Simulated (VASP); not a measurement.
# CsLiCr2Te2S3 (P3m1) in VASP: notebook, part 2 of 2

VASP 6.6.1.

**3. Single point, PBE+D3(BJ), collinear spin, ferromagnetic start**

This run uses another cell than the first one, of 22.13 Å³/atom.

Contents of INCAR:

```
SYSTEM = CsLiCr2Te2S3
PREC = Accurate ; ENCUT = 520
EDIFF = 1E-7 ; ISMEAR = -1
SIGMA = 0.05 ; LREAL = .FALSE.
LASPH = .TRUE. ; NELM = 150
ALGO = Normal ; ISIF = 2
LWAVE = .FALSE. ; LCHARG = .FALSE.
ISPIN = 2 ; MAGMOM = 0 0 3 3 0 0 0 0 0
LORBIT = 11 ; LMAXMIX = 4
GGA = PE ; IVDW = 12
NBANDS = 47
```

Contents of KPOINTS:

```
Automatic mesh
0
G
  6 6 1
  0 0 0
```

Contents of POSCAR:

```
CsLiCr2Te2S3
1.0
    3.5746539268      0.0000000000      0.0000000000
   -1.7873269634      3.0957411104      0.0000000000
    0.0000000000      0.0000000000     18.0002157252
Cs Li Cr Te S
1 1 2 2 3
Direct
    0.0000000000      0.0000000000      0.3864073841
    0.6666666667      0.3333333333      0.0158629157
    0.0000000000      0.0000000000      0.8538727428
    0.3333333333      0.6666666667      0.1709778024
    0.3333333333      0.6666666667      0.5589196876
    0.6666666667      0.3333333333      0.7526086470
    0.0000000000      0.0000000000      0.0990853425
    0.3333333333      0.6666666667      0.9220863139
    0.6666666667      0.3333333333      0.2401891639
```

Potentials or basis: VASP PAW PBE potentials, release 64 (Cs_sv, Li_sv, Cr_pv, Te, S).

Run with:

```
cat potpaw_PBE.64/Cs_sv/POTCAR potpaw_PBE.64/Li_sv/POTCAR potpaw_PBE.64/Cr_pv/POTCAR potpaw_PBE.64/Te/POTCAR potpaw_PBE.64/S/POTCAR > POTCAR
mpirun -np 1 vasp_std > vasp.out
```

OUTCAR:

```text
SYSTEM = CsLiCr2Te2S3
   PREC = Accurate
   ENCUT = 520
   EDIFF = 1E-7
   ISMEAR = -1
   LREAL = .FALSE.
   LASPH = .TRUE.
   NELM = 150
   ISIF = 2
   ISPIN = 2
   LORBIT = 11
   GGA = PE
   IVDW = 12
 IVDW          = 12

 ion  position               nearest neighbor table
   1  0.000  0.000  0.386-
   2  0.667  0.333  0.016-   7 2.55   7 2.55   7 2.55   8 2.67   8 2.67   8 2.67
   3  0.000  0.000  0.854-   8 2.40   8 2.40   8 2.40   6 2.75   6 2.75   6 2.75
   4  0.333  0.667  0.171-   9 2.41   9 2.41   9 2.41   7 2.44   7 2.44   7 2.44
   5  0.333  0.667  0.559-
   6  0.667  0.333  0.753-   3 2.75   3 2.75   3 2.75
   7  0.000  0.000  0.099-   4 2.44   4 2.44   4 2.44   2 2.55   2 2.55   2 2.55
   8  0.333  0.667  0.922-   3 2.40   3 2.40   3 2.40   2 2.67   2 2.67   2 2.67
   9  0.667  0.333  0.240-   4 2.41   4 2.41   4 2.41

  LATTYP: Found a hexagonal cell.
 ALAT       =     3.5746539268
 C/A-ratio  =     5.0355128339

  Lattice vectors:

 A1 = (   3.5746539268,   0.0000000000,   0.0000000000)
 A2 = (  -1.7873269634,   3.0957411104,   0.0000000000)
 A3 = (   0.0000000000,   0.0000000000,  18.0002157252)

Analysis of symmetry for initial positions (statically):
=====================================================================
 Subroutine PRICEL returns:
 Original cell was already a primitive cell.

 Routine SETGRP: Setting up the symmetry group for a
 hexagonal supercell.

 Subroutine GETGRP returns: Found  6 space group operations
 (whereof  6 operations were pure point group operations)
 out of a pool of 24 trial point group operations.

The static configuration has the point symmetry C_3v.

Analysis of symmetry for dynamics (positions and initial velocities):
=====================================================================
 Subroutine PRICEL returns:
 Original cell was already a primitive cell.

 Routine SETGRP: Setting up the symmetry group for a
[... 513 lines left out ...]
  band No.  band energies     occupation
      1     -40.5421      1.00000
      2     -35.9459      1.00000
      3     -35.9384      1.00000
      4     -35.9384      1.00000
      5     -35.5197      1.00000
      6     -35.4265      1.00000
[... 325 lines left out ...]
     44      10.3688      0.00000
     45      10.4968      0.00000
 [bands above 45 left out]

------------------------ aborting loop because EDIFF is reached ----------------------------------------

 Edisp (eV)   -3.41154

 E8    (eV) :    -1.4954

  FORCE on cell =-STRESS in cart. coord.  units (eV):
  Direction    XX          YY          ZZ          XY          YZ          ZX
  --------------------------------------------------------------------------------------
  -------------------------------------------------------------------------------------
  Total      -0.26176    -0.26176    -0.22597     0.00000     0.00000     0.00000
  in kB      -2.10539    -2.10539    -1.81751     0.00000     0.00000     0.00000
  external pressure =       -2.01 kB  Pullay stress =        0.00 kB

 VOLUME and BASIS-vectors are now :
 -----------------------------------------------------------------------------
  energy-cutoff  :      520.00
  volume of cell :      199.19
      direct lattice vectors                 reciprocal lattice vectors
     3.574653927  0.000000000  0.000000000     0.279747360  0.161512214  0.000000000
    -1.787326963  3.095741110  0.000000000     0.000000000  0.323024428  0.000000000
     0.000000000  0.000000000 18.000215725     0.000000000  0.000000000  0.055554890

 POSITION                                       TOTAL-FORCE (eV/Angst)
 -----------------------------------------------------------------------------------
      0.00000      0.00000      6.95542        -0.000000     -0.000000      0.009028
      1.78733      1.03191      0.28554        -0.000000      0.000000      0.021911
      0.00000      0.00000     15.36989        -0.000000     -0.000000      0.001024
     -0.00000      2.06383      3.07764        -0.000000     -0.000000     -0.006721
     -0.00000      2.06383     10.06067         0.000000     -0.000000      0.016498
      1.78733      1.03191     13.54712         0.000000     -0.000000     -0.027512
      0.00000      0.00000      1.78356        -0.000000     -0.000000     -0.009316
     -0.00000      2.06383     16.59775         0.000000     -0.000000      0.021627
      1.78733      1.03191      4.32346        -0.000000     -0.000000     -0.026539
 -----------------------------------------------------------------------------------
    total drift:                               -0.000002      0.000001     -0.000532

  FREE ENERGIE OF THE ION-ELECTRON SYSTEM (eV)
  ---------------------------------------------------
  free  energy   TOTEN  =       -49.5468367684 eV

  energy  without entropy=      -49.5197826992  energy(sigma->0) =      -49.53330973

 total charge

# of ion       s       p       d       tot
------------------------------------------
    1        1.841   4.690   0.090   6.621
    2        2.010   0.040   0.000   2.049
    3        0.269   6.247   4.110  10.625
    4        0.274   6.271   4.060  10.604
    5        1.418   1.817   0.020   3.255
    6        1.400   1.927   0.038   3.365
    7        1.324   2.446   0.000   3.769
    8        1.325   2.422   0.000   3.747
    9        1.328   2.430   0.000   3.758
--------------------------------------------------
tot         11.188  28.289   8.317  47.794

 magnetization (x)

# of ion       s       p       d       tot
------------------------------------------
    1        0.001  -0.001   0.001   0.000
    2        0.000  -0.001   0.000  -0.001
    3        0.038   0.031   2.772   2.841
    4        0.042   0.040   2.836   2.918
    5        0.002   0.028   0.001   0.031
    6       -0.003  -0.144   0.002  -0.145
    7       -0.003  -0.049   0.000  -0.051
    8       -0.005  -0.070   0.000  -0.075
    9       -0.004  -0.064   0.000  -0.069
--------------------------------------------------
tot          0.068  -0.231   5.611   5.449
```

stdout:

```text
POSCAR found type information on POSCAR CsLiCrTeS
 POSCAR found :  5 types and       9 ions
 scaLAPACK will be used
 LDA part: xc-table for (Slater+PW92), standard interpolation
 POSCAR, INCAR and KPOINTS ok, starting setup
 FFT: planning ... GRIDC
 FFT: planning ... GRID_SOFT
 FFT: planning ... GRID
 WAVECAR not read
 entering main loop
```

Wall time 4.6 min (1 thread of Intel Xeon Platinum 8488C (Sapphire Rapids), shared host); peak memory 0.45 GiB.

What came out:

```
Free energy                                           : -49.5468 eV
Largest force                                         : 0.028 eV/Å
Net moment                                            : 5.81 μB per cell
Site moments                                          : Cs +0.00; Li -0.00; Cr +2.84, +2.92; Te +0.03, -0.14; S -0.05, -0.07 (each value once) μB
Valence electrons inside the program's atomic spheres : Cs 6.62; Li 2.05; Cr 10.62, 10.60; Te 3.25, 3.37; S 3.77, 3.75, 3.76
Dispersion energy per atom                            : -0.379 eV
```

Forces in eV/Å, atoms in the order of the input:
```
Cs   0.000  0.000  0.009
Li   0.000  0.000  0.022
Cr   0.000  0.000  0.001
Cr   0.000  0.000 -0.007
Te   0.000  0.000  0.016
Te   0.000  0.000 -0.028
S    0.000  0.000 -0.009
S    0.000  0.000  0.022
S    0.000  0.000 -0.027
```

Levels at points of the mesh, in eV from the Fermi level:
Spin up:
| k point | band 34 | band 35 | band 36 | band 37 | band 38 | band 39 |
| --- | --- | --- | --- | --- | --- | --- |
| (0.00, 0.00, 0.00) | 0.46 | 0.46 | 1.20 | 1.49 | 1.49 | 1.98 |
| (0.50, 0.00, 0.00) | -1.13 | -0.84 | -0.78 | 0.33 | 0.66 | 1.12 |
Spin down:
```csv
k point,band 27,band 28,band 29,band 30,band 31,band 32,band 33,band 34
"(0.00, 0.00, 0.00)",-0.99,0.71,0.71,0.80,0.80,1.05,1.20,1.20
"(0.50, 0.00, 0.00)",-2.85,-2.09,-1.09,-0.86,0.18,0.39,0.69,0.96
```

Caveat: the cutoff is under 1.25 times the usual one of these potentials, so pressure, stress and relaxed cells hold a basis-set (Pulay) error; three body term missing; spin-orbit coupling is left out, which moves the levels of the heavy elements; the run started ferromagnetic, and an antiferromagnetic order may lie lower in energy.

**4. Single point, PBE+D3(BJ), collinear spin, ferromagnetic start**

This run uses another cell than the first one, of 23.82 Å³/atom.

Contents of INCAR:

```
  ALGO = Normal
  EDIFF = 1E-6
  ENCUT = 520
  GGA = PE
  ISIF = 2
  ISMEAR = -1
  ISPIN = 2
  IVDW = 12
  LASPH = T
  LCHARG = T
  LELF = T
  LMAXMIX = 4
  LORBIT = 11
  LREAL = F
  LVHAR = T
  LWAVE = F
  MAGMOM = 0 0 3 3 0 0 0 0 0
  NBANDS = 47
  NELM = 150
  PREC = Accurate
  SIGMA = 0.05
```

Contents of KPOINTS:

```
k-points
0
Gamma
  6 6 1
```

Contents of POSCAR:

```
CsLiCr2Te2S3
1.0
    3.6035800000      0.0000000000      0.0000000000
   -1.8017900000      3.1207900000      0.0000000000
    0.0000000000      0.0000000000     19.0665100000
Cs Li Cr Te S
1 1 2 2 3
Direct
    0.0000000000      0.0000000000      0.3739900000
    0.6666700000      0.3333300000      0.0160700000
    0.0000000000      0.0000000000      0.8663700000
    0.3333300000      0.6666700000      0.1683300000
    0.3333300000      0.6666700000      0.5389100000
    0.6666700000      0.3333300000      0.7727600000
    0.0000000000      0.0000000000      0.1003000000
    0.3333300000      0.6666700000      0.9292000000
    0.6666700000      0.3333300000      0.2340800000
```

Potentials or basis: VASP PAW PBE potentials, release 64 (Cs_sv, Li_sv, Cr_pv, Te, S).

Run with:

```
cat potpaw_PBE.64/Cs_sv/POTCAR potpaw_PBE.64/Li_sv/POTCAR potpaw_PBE.64/Cr_pv/POTCAR potpaw_PBE.64/Te/POTCAR potpaw_PBE.64/S/POTCAR > POTCAR
mpirun -np 1 vasp_std > vasp.out
```

OUTCAR:

```text
EDIFF = 1E-6
   ENCUT = 520
   GGA = PE
   ISIF = 2
   ISMEAR = -1
   ISPIN = 2
   IVDW = 12
   LASPH = T
   LORBIT = 11
   LREAL = F
   NELM = 150
   PREC = Accurate
 IVDW          = 12

 ion  position               nearest neighbor table
   1  0.000  0.000  0.374-
   2  0.667  0.333  0.016-   7 2.63   7 2.63   7 2.63   8 2.66   8 2.66   8 2.66
   3  0.000  0.000  0.866-   8 2.40   8 2.40   8 2.40   6 2.74   6 2.74   6 2.74
   4  0.333  0.667  0.168-   9 2.43   9 2.43   9 2.43   7 2.45   7 2.45   7 2.45
   5  0.333  0.667  0.539-
   6  0.667  0.333  0.773-   3 2.74   3 2.74   3 2.74
   7  0.000  0.000  0.100-   4 2.45   4 2.45   4 2.45   2 2.63   2 2.63   2 2.63
   8  0.333  0.667  0.929-   3 2.40   3 2.40   3 2.40   2 2.66   2 2.66   2 2.66
   9  0.667  0.333  0.234-   4 2.43   4 2.43   4 2.43
[... 1492 lines left out ...]
      0.00000      0.00000      1.91237        -0.000043      0.000025      0.000735
     -0.00002      2.08054     17.71660         0.000026     -0.000015      1.089455
      1.80181      1.04025      4.46309        -0.000184      0.000106     -0.064664
 -----------------------------------------------------------------------------------
    total drift:                               -0.000006      0.000001     -0.000893

  FREE ENERGIE OF THE ION-ELECTRON SYSTEM (eV)
  ---------------------------------------------------
  free  energy   TOTEN  =       -49.3932629952 eV

  energy  without entropy=      -49.3651483768  energy(sigma->0) =      -49.37920569

 total charge

# of ion       s       p       d       tot
------------------------------------------
    1        1.840   4.690   0.083   6.613
    2        2.008   0.036   0.000   2.044
    3        0.271   6.250   4.111  10.632
    4        0.269   6.260   4.040  10.569
    5        1.416   1.809   0.017   3.243
    6        1.395   1.942   0.036   3.372
    7        1.324   2.429   0.000   3.753
    8        1.324   2.424   0.000   3.748
    9        1.328   2.420   0.000   3.748
--------------------------------------------------
tot         11.175  28.260   8.287  47.722

 magnetization (x)

# of ion       s       p       d       tot
------------------------------------------
    1        0.001  -0.001   0.001   0.000
    2        0.000  -0.001   0.000  -0.001
    3        0.039   0.030   2.734   2.803
    4        0.042   0.039   2.855   2.936
    5       -0.000  -0.005  -0.000  -0.005
    6       -0.004  -0.167   0.002  -0.169
    7       -0.003  -0.057   0.000  -0.061
    8       -0.005  -0.073   0.000  -0.078
    9       -0.005  -0.069   0.000  -0.074
--------------------------------------------------
tot          0.064  -0.305   5.592   5.351
```

OSZICAR:

```text
N       E                     dE             d eps       ncg     rms          rms(c)
DAV:   1     0.570452601276E+03    0.57045E+03   -0.30945E+04  2684   0.130E+03
DAV:   2     0.110896848233E+02   -0.55936E+03   -0.53108E+03  2671   0.320E+02
DAV:   3    -0.473618901792E+02   -0.58452E+02   -0.57014E+02  3257   0.101E+02
[... 17 lines left out ...]
DAV:  21    -0.462158076894E+02   -0.23724E-04   -0.10728E-05  2840   0.150E-02    0.167E-02
DAV:  22    -0.462158135966E+02   -0.59071E-05   -0.27141E-06  2434   0.693E-03    0.142E-02
DAV:  23    -0.462158189088E+02   -0.53122E-05   -0.23407E-06  2584   0.808E-03    0.822E-03
DAV:  24    -0.462158204816E+02   -0.15728E-05   -0.68773E-07  1752   0.399E-03    0.534E-03
DAV:  25    -0.462158220103E+02   -0.15287E-05   -0.59696E-07  1861   0.381E-03    0.338E-03
DAV:  26    -0.462158228871E+02   -0.87673E-06   -0.44529E-07  1635   0.261E-03
   1 F= -.49393263E+02 E0= -.49379206E+02  d E =-.281146E-01  mag=     5.6578
```

Wall time 7.4 min (1 thread of Intel Xeon Platinum 8488C (Sapphire Rapids), shared host); peak memory 0.56 GiB.

Results:

| Item | Value |
| --- | --- |
| Free energy | -49.3933 eV |
| Largest force | 2.037 eV/Å |
| Net moment | 5.66 μB per cell |
| Site moments | Cs +0.00; Li -0.00; Cr +2.80, +2.94; Te -0.01, -0.17; S -0.06, -0.08, -0.07 μB |
| Valence electrons inside the program's atomic spheres | Cs 6.61; Li 2.04; Cr 10.63, 10.57; Te 3.24, 3.37; S 3.75 |
| Dispersion energy per atom | -0.353 eV |

Forces in eV/Å, atoms in the order of the input:
```
Cs   0.000  0.000 -0.043
Li   0.000  0.000  1.610
Cr   0.000  0.000 -0.556
Cr   0.000  0.000 -0.033
Te   0.000  0.000  0.034
Te   0.000  0.000 -2.037
S    0.000  0.000  0.001
S    0.000  0.000  1.089
S    0.000  0.000 -0.065
```

Caveat: the cutoff is under 1.25 times the usual one of these potentials, so pressure, stress and relaxed cells hold a basis-set (Pulay) error; three body term missing; spin-orbit coupling is left out, which moves the levels of the heavy elements; the run started ferromagnetic, and an antiferromagnetic order may lie lower in energy; forces of over 1 eV/Å act on the atoms, so gaps and moduli don't describe the material at rest. With open d or f shells a metallic result of PBE can be an artefact of self-interaction; +U or a hybrid may open a gap.

**5. The runs side by side**

```tsv
level	cell	gap on the mesh (eV)	moment (μB)	largest force (eV/Å)
r2SCAN	a = 3.598, b = 3.598, c = 18.695 Å, angles 90.0, 90.0, 120.0°, 9 atoms, atomic positions A	none	5.94	0.03
PBE+D3(BJ)	a = 3.575, b = 3.575, c = 18.000 Å, angles 90.0, 90.0, 120.0°, 9 atoms, atomic positions B	none	5.81	0.03
PBE+D3(BJ)	a = 3.604, b = 3.604, c = 19.067 Å, angles 90.0, 90.0, 120.0°, 9 atoms, atomic positions C	none	5.66	2.04
```

Alike in all rows: task single point; potentials or basis VASP PAW PBE potentials, release 64 (Cs_sv, Li_sv, Cr_pv, Te, S); spin collinear, ferromagnetic start; k mesh 6 × 6 × 1; cutoff (eV) 520; smearing fermi-dirac 0.05 eV.

Caveats: the cutoff is under 1.25 times the usual one of these potentials, so pressure, stress and relaxed cells hold a basis-set (Pulay) error; spin-orbit coupling is left out, which moves the levels of the heavy elements; the run started ferromagnetic, and an antiferromagnetic order may lie lower in energy; three body term missing (at least some runs); the PAW data sets were made with another functional, which shifts forces and pressure a little (at least some runs); forces of over 1 eV/Å act on the atoms, so gaps and moduli don't describe the material at rest (at least some runs).

Total energies depend on the potentials used, so only differences within one code and one set of settings carry meaning.
